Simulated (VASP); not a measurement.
# Nb2SiN2 (R-3m) in VASP: single point with PBE

Aim: the single point of Nb2SiN2 with PBE.

All numbers are computed with VASP 6.6.1; they aren't measurements. Logs are shortened: lines on timing, memory, paths and dates and some standing lists are left out, and cuts for length are marked.

## 1. The cell of the first run

Symmetry: R-3m, No. 166, trigonal system. The conventional cell has a = 3.571 Å, b = 3.571 Å, c = 18.808 Å, α = 90.00°, β = 90.00°, γ = 120.00°. Within 2.8 Å of Nb (site symmetry 3m) lie 3 N at 2.10 Å and 3 Si at 2.58 Å. Si (site symmetry -3m) has 2 N at 1.96 Å and 6 Nb at 2.58 Å within 2.6 Å. Within 2.6 Å of N (site symmetry 3m) lie 1 Si at 1.96 Å and 3 Nb at 2.10 Å.

## 2. Single point, PBE

Input file POSCAR:

```
Nb2SiN2
1.0
    1.7852747221      1.0307288414      6.2693002355
   -1.7852747221      1.0307288414      6.2693002355
    0.0000000000     -2.0614576827      6.2693002355
Nb Si N
2 1 2
Direct
    0.0841695099      0.0841695099      0.0841695099
    0.9158304901      0.9158304901      0.9158304901
    0.5000000000      0.5000000000      0.5000000000
    0.6043113402      0.6043113402      0.6043113402
    0.3956886598      0.3956886598      0.3956886598
```

Input file INCAR.step1:

```
ALGO = Normal
EDIFF = 1E-7
ENCUT = 520
GGA = PE
ISIF = 2
ISMEAR = 0
LASPH = T
LCHARG = T
LMAXMIX = 4
LREAL = F
LWAVE = F
NBANDS = 28
NELM = 100
PREC = Accurate
SIGMA = 0.1
```

Input file KPOINTS.step1:

```
k-points
0
Gamma
  12 12 12
```

Input file INCAR.step2:

```
ALGO = Normal
EDIFF = 1E-7
ENCUT = 520
GGA = PE
ICHARG = 11
ISIF = 2
ISMEAR = -5
LASPH = T
LCHARG = F
LMAXMIX = 4
LORBIT = 10
LREAL = F
LWAVE = F
NBANDS = 28
NEDOS = 2001
NELM = 100
PREC = Accurate
SIGMA = 0.1
```

Input file KPOINTS.step2:

```
k-points
0
Gamma
  18 18 18
```

Potentials or basis: VASP PAW PBE potentials, release 64 (Nb_sv, Si, N).

Run with:

```
> cat potpaw_PBE.64/Nb_sv/POTCAR potpaw_PBE.64/Si/POTCAR potpaw_PBE.64/N/POTCAR > POTCAR
> cp INCAR.step1 INCAR
> cp KPOINTS.step1 KPOINTS
> mpirun -np 1 vasp_std > vasp.out
> cp INCAR.step2 INCAR
> cp KPOINTS.step2 KPOINTS
> mpirun -np 1 vasp_std > vasp.out
```

OUTCAR:

```text
EDIFF = 1E-7
   ENCUT = 520
   GGA = PE
   ICHARG = 11
   ISIF = 2
   ISMEAR = -5
   LASPH = T
   LORBIT = 10
   LREAL = F
   NELM = 100
   PREC = Accurate

 ion  position               nearest neighbor table
   1  0.084  0.084  0.084-   5 2.10   5 2.10   5 2.10   3 2.58   3 2.58   3 2.58
   2  0.916  0.916  0.916-   4 2.10   4 2.10   4 2.10   3 2.58   3 2.58   3 2.58
   3  0.500  0.500  0.500-   4 1.96   5 1.96   1 2.58   2 2.58   1 2.58   1 2.58   2 2.58   2 2.58

   4  0.604  0.604  0.604-   3 1.96   2 2.10   2 2.10   2 2.10
   5  0.396  0.396  0.396-   3 1.96   1 2.10   1 2.10   1 2.10

  LATTYP: Found a trigonal (rhomboedric) cell.
 ALAT       =     6.5995252269
 COS(alpha) =     0.8536425882

  Lattice vectors:

 A1 = (   1.7852747221,   1.0307288414,   6.2693002355)
 A2 = (  -1.7852747221,   1.0307288414,   6.2693002355)
 A3 = (   0.0000000000,  -2.0614576827,   6.2693002355)

Analysis of symmetry for initial positions (statically):
=====================================================================
 Subroutine PRICEL returns:
 Original cell was already a primitive cell.

 Routine SETGRP: Setting up the symmetry group for a
 trigonal (rhombohedral) supercell.

 Subroutine GETGRP returns: Found 12 space group operations
 (whereof 12 operations were pure point group operations)
 out of a pool of 12 trial point group operations.

The static configuration has the point symmetry D_3d.

Analysis of symmetry for dynamics (positions and initial velocities):
=====================================================================
 Subroutine PRICEL returns:
 Original cell was already a primitive cell.

 Routine SETGRP: Setting up the symmetry group for a
 trigonal (rhombohedral) supercell.

 Subroutine GETGRP returns: Found 12 space group operations
 (whereof 12 operations were pure point group operations)
 out of a pool of 12 trial point group operations.

The dynamic configuration has the point symmetry D_3d.

 Subroutine INISYM returns: Found 12 space group operations
 (whereof 12 operations are pure point group operations),
 and found     1 'primitive' translations

----------------------------------------------------------------------------------------

                                     Primitive cell

  volume of cell :      69.2181

  direct lattice vectors                    reciprocal lattice vectors
     1.785274722  1.030728841  6.269300236     0.280068941  0.161697878  0.053169145
    -1.785274722  1.030728841  6.269300236    -0.280068941  0.161697878  0.053169145
     0.000000000 -2.061457683  6.269300236     0.000000000 -0.323395756  0.053169145

  length of vectors
     6.599525227  6.599525227  6.599525227     0.327737354  0.327737354  0.327737354

  position of ions in fractional coordinates (direct lattice)
     0.084169510  0.084169510  0.084169510
     0.915830490  0.915830490  0.915830490
     0.500000000  0.500000000  0.500000000
     0.604311340  0.604311340  0.604311340
     0.395688660  0.395688660  0.395688660

  ion indices of the primitive-cell ions
   primitive index   ion index
                 1           1
                 2           2
                 3           3
                 4           4
                 5           5

----------------------------------------------------------------------------------------

 KPOINTS: k-points

Automatic generation of k-mesh.
 Grid dimensions read from file:
 generate k-points for:   18   18   18

 Generating k-lattice:

  Cartesian coordinates                     Fractional coordinates (reciprocal lattice)
     0.015559386  0.008983215  0.002953841     0.055555556 -0.000000000  0.000000000
    -0.015559386  0.008983215  0.002953841    -0.000000000  0.055555556  0.000000000
     0.000000000 -0.017966431  0.002953841     0.000000000  0.000000000  0.055555556

  Length of vectors
     0.018207631  0.018207631  0.018207631

  Shift w.r.t. Gamma in fractional coordinates (k-lattice)
     0.000000000  0.000000000  0.000000000

 TETIRR: Found   2916 inequivalent tetrahedra from    34992

 Subroutine IBZKPT returns following result:
 ===========================================

 Found    580 irreducible k-points:

 Following reciprocal coordinates:
            Coordinates               Weight
  0.000000  0.000000  0.000000      1.000000
  0.055556 -0.000000 -0.000000      6.000000
  0.111111 -0.000000 -0.000000      6.000000
  0.166667  0.000000  0.000000      6.000000
  0.222222  0.000000 -0.000000      6.000000
  0.277778  0.000000 -0.000000      6.000000
[... 16 lines left out ...]
 -0.277778  0.055556  0.000000     12.000000
 -0.222222  0.055556  0.000000     12.000000
 [... further k-points ...]
   k-points           NKPTS =    580   k-points in BZ     NKDIM =    580   number of bands    NBANDS=     28
   number of dos      NEDOS =   2001   number of ions     NIONS =      5
   total plane-waves  NPLWV = 125000
   dimension x,y,z NGX =    50 NGY =   50 NGZ =   50
   dimension x,y,z NGXF=   100 NGYF=  100 NGZF=  100
   ions per type =               2   1   2
   NGX,Y,Z   is equivalent  to a cutoff of  12.60, 12.60, 12.60 a.u.
   NGXF,Y,Z  is equivalent  to a cutoff of  25.19, 25.19, 25.19 a.u.
 SYSTEM =  unknown system
   PREC   = accura    normal or accurate (medium, high low for compatibility)
   ISTART =      0    job   : 0-new  1-cont  2-samecut
   ICHARG =     11    charge: 1-file 2-atom 10-const
   ISPIN  =      1    spin polarized calculation?
   LNONCOLLINEAR =      F non collinear calculations
   LSORBIT =      F    spin-orbit coupling
   LASPH  =      T    aspherical Exc in radial PAW
   ENCUT  =  520.0 eV  38.22 Ry    6.18 a.u.  12.27 12.27 12.27*2*pi/ulx,y,z
   NELM   =    100;   NELMIN=  2; NELMDL=  0     # of ELM steps
   EDIFF  = 0.1E-06   stopping-criterion for ELM
   LREAL  =      F    real-space projection
   EDIFFG = 0.1E-05   stopping-criterion for IOM
   NSW    =      0    number of steps for IOM
   IBRION =     -1    ionic relax: 0-MD 1-quasi-New 2-CG
   NFREE  =      0    steps in history (QN), initial steepest desc. (CG)
   ISIF   =      2    stress and relaxation
   ISYM   =      2    0-nonsym 1-usesym 2-fastsym
   POTIM  = 0.5000    time-step for ionic-motion
   TEBEG  =    0.0;   TEEND  =   0.0 temperature during run
   PSTRESS=    0.0 pullay stress
   NELECT =      40.0000    total number of electrons
   NUPDOWN=      -1.0000    fix difference up-down
   EMIN   =  10.00;   EMAX   =-10.00  energy-range for DOS
   EFERMI =   0.00;   METHOD = LEGACY
   ISMEAR =    -5;   SIGMA  =   0.10  broadening in eV -4-tet -1-fermi 0-gaus
   EFERMI_NEDOS =   21; number of points for ismear=-14 and -15
   IALGO  =     38    algorithm
   IMIX   =      4    mixing-type and parameters
     AMIX     =   0.40;   BMIX     =  1.00
     AMIX_MAG =   1.60;   BMIX_MAG =  1.00
  volume/ion in A,a.u.               =      13.84        93.42
  Fermi-wavevector in a.u.,A,eV,Ry     =   1.363604  2.576838 25.298884  1.859416
  Thomas-Fermi vector in A             =   2.489992
   LORBIT       =     10    0 simple, 1 ext, 2 COOP (PROOUT), +10 PAW based schemes
   GGA     = PE    functional components
   LHFCALC =     F    Hartree Fock is set to
   AEXX    =    0.0000 exact exchange contribution
   IVDW    =     0    specifies the selected vdW correction
   LEPSILON=     F    determine dielectric tensor
   LRPA    =     F    only Hartree local field effects (RPA)
 non-spin polarized calculation
 Fermi weights with tetrahedron method with Bloechl corrections
  energy-cutoff  :      520.00
  volume of cell :       69.22
 maximum number of plane-waves:      1895
 NGX is ok and might be reduce to    50

 number of electron      40.0000000 magnetization

 Free energy of the ion-electron system (eV)
  ---------------------------------------------------
  ext. energy  EPLUGINS =         0.00000000
  ---------------------------------------------------
  free energy    TOTEN  =       -43.56024926 eV

  energy without entropy =      -43.56024926  energy(sigma->0) =      -43.56024926

 E-fermi :   9.5256     XC(G=0): -11.5400

 val. band max:        9.5371713434   @ k =   0.4444   0.2778   0.1111
 cond. band min:       9.4629429050   @ k =   0.5000   0.3333   0.3333
 fundamental gap:     -0.0742284385
 Fermi energy:         9.5255716431

 k-point     1 :       0.0000    0.0000    0.0000
  band No.  band energies     occupation
      1     -46.0864      2.00000
      2     -46.0652      2.00000
      3     -22.2023      2.00000
      4     -22.1931      2.00000
      5     -22.1931      2.00000
      6     -22.1862      2.00000
[... 20 lines left out ...]
     27      14.2045      0.00000
     28      14.2996      0.00000

 k-point     2 :       0.0556   -0.0000   -0.0000
  band No.  band energies     occupation
      1     -46.0858      2.00000
      2     -46.0647      2.00000
      3     -22.2046      2.00000
      4     -22.1990      2.00000
      5     -22.1949      2.00000
      6     -22.1941      2.00000
[... 20 lines left out ...]
     27      14.2198      0.00000
     28      14.3774      0.00000

 k-point     3 :       0.1111   -0.0000   -0.0000
  band No.  band energies     occupation
      1     -46.0840      2.00000
      2     -46.0633      2.00000
      3     -22.2316      2.00000
      4     -22.2187      2.00000
      5     -22.2001      2.00000
      6     -22.1937      2.00000
[... 20 lines left out ...]
     27      14.0866      0.00000
     28      14.5549      0.00000

 k-point     4 :       0.1667    0.0000    0.0000
  band No.  band energies     occupation
      1     -46.0813      2.00000
      2     -46.0612      2.00000
      3     -22.2734      2.00000
      4     -22.2554      2.00000
      5     -22.2081      2.00000
      6     -22.2018      2.00000
[... 20 lines left out ...]
     27      14.0951      0.00000
     28      14.5442      0.00000

 k-point     5 :       0.2222    0.0000   -0.0000
  band No.  band energies     occupation
      1     -46.0779      2.00000
      2     -46.0586      2.00000
      3     -22.3239      2.00000
      4     -22.3004      2.00000
      5     -22.2177      2.00000
      6     -22.2120      2.00000
[... 20 lines left out ...]
     27      13.5833      0.00000
     28      14.1599      0.00000

 k-point     6 :       0.2778    0.0000   -0.0000
  band No.  band energies     occupation
      1     -46.0744      2.00000
      2     -46.0558      2.00000
      3     -22.3769      2.00000
      4     -22.3478      2.00000
      5     -22.2278      2.00000
      6     -22.2229      2.00000
[... 463 lines left out ...]
      5     -22.2535      2.00000
      6     -22.2485      2.00000
[... 20 lines left out ...]
     27      12.5187      0.00000
     28      13.0553      0.00000

 k-point    22 :      -0.3333    0.0556    0.0000
  band No.  band energies     occupation
      1     -46.0694      2.00000
      2     -46.0518      2.00000
      3     -22.4463      2.00000
      4     -22.4109      2.00000
      5     -22.2469      2.00000
      6     -22.2408      2.00000
[... 20 lines left out ...]
     27      12.8830      0.00000
     28      13.0590      0.00000

 k-point    23 :      -0.2778    0.0556    0.0000
  band No.  band energies     occupation
      1     -46.0725      2.00000
      2     -46.0542      2.00000
      3     -22.4025      2.00000
      4     -22.3718      2.00000
      5     -22.2377      2.00000
      6     -22.2308      2.00000
[... 20 lines left out ...]
     27      13.0560      0.00000
     28      13.4318      0.00000

 k-point    24 :      -0.2222    0.0556    0.0000
  band No.  band energies     occupation
      1     -46.0760      2.00000
      2     -46.0568      2.00000
      3     -22.3521      2.00000
      4     -22.3270      2.00000
      5     -22.2269      2.00000
      6     -22.2196      2.00000
[... 20 lines left out ...]
     27      13.4501      0.00000
     28      13.9235      0.00000

 [... further k-points ...]
[... 5 lines left out ...]
  --------------------------------------------------------------------------------------
  -------------------------------------------------------------------------------------
  Total       -0.1185115     -0.1185115     -0.2039168      0.0000000     -0.0000000      0.0000000
  in kB       -2.7431616     -2.7431616     -4.7200202      0.0000000     -0.0000000      0.0000000
  external PRESSURE =      -3.4021145 kB  Pullay stress =       0.0000000 kB

 VOLUME and BASIS-vectors are now :
 -----------------------------------------------------------------------------
  energy-cutoff  :      520.00
  volume of cell :       69.22
      direct lattice vectors                 reciprocal lattice vectors
     1.785274722  1.030728841  6.269300236     0.280068941  0.161697878  0.053169145
    -1.785274722  1.030728841  6.269300236    -0.280068941  0.161697878  0.053169145
     0.000000000 -2.061457683  6.269300236     0.000000000 -0.323395756  0.053169145

 POSITION                                       TOTAL-FORCE (eV/Angst)
 -----------------------------------------------------------------------------------
      0.00000      0.00000      1.58305         0.000000     -0.000000     -0.043170
      0.00000      0.00000     17.22485         0.000000      0.000000      0.043170
      0.00000      0.00000      9.40395        -0.000000     -0.000000      0.000000
      0.00000      0.00000     11.36583         0.000000     -0.000000     -0.000122
      0.00000      0.00000      7.44207         0.000000      0.000000      0.000122
 -----------------------------------------------------------------------------------
    total drift:                               -0.000000     -0.000000      0.000000

  FREE ENERGIE OF THE ION-ELECTRON SYSTEM (eV)
  ---------------------------------------------------
  free  energy   TOTEN  =       -43.5602492575 eV

  energy  without entropy=      -43.5602492575  energy(sigma->0) =      -43.56024926

 total charge

# of ion       s       p       d       tot
------------------------------------------
    1        2.171   6.021   2.486  10.679
    2        2.171   6.021   2.486  10.679
    3        0.738   0.979   0.000   1.717
    4        1.269   2.428   0.000   3.697
    5        1.269   2.428   0.000   3.697
--------------------------------------------------
tot          7.619  17.878   4.972  30.469
```

It took 30 min on 1 thread of Intel Xeon 6975P-C (Granite Rapids), shared host; peak memory 1.1 GiB.

What came out:

```
Valence electrons inside the program's atomic spheres : Nb 10.68; Si 1.72; N 3.70
```

Levels at points of the mesh, in eV from the Fermi level:
```csv
k point,band 18,band 19,band 20,band 21,band 22,band 23
"(0.00, 0.00, 0.00)",-1.03,-1.03,0.01,0.01,1.57,1.79
"(0.50, 0.00, 0.00)",-2.32,-1.70,-0.52,-0.09,0.69,0.75
"(0.50, 0.50, 0.00)",-2.69,-2.59,0.24,0.60,0.85,0.96
"(0.50, 0.50, 0.50)",-0.57,-0.57,-0.51,-0.51,0.04,1.90
```
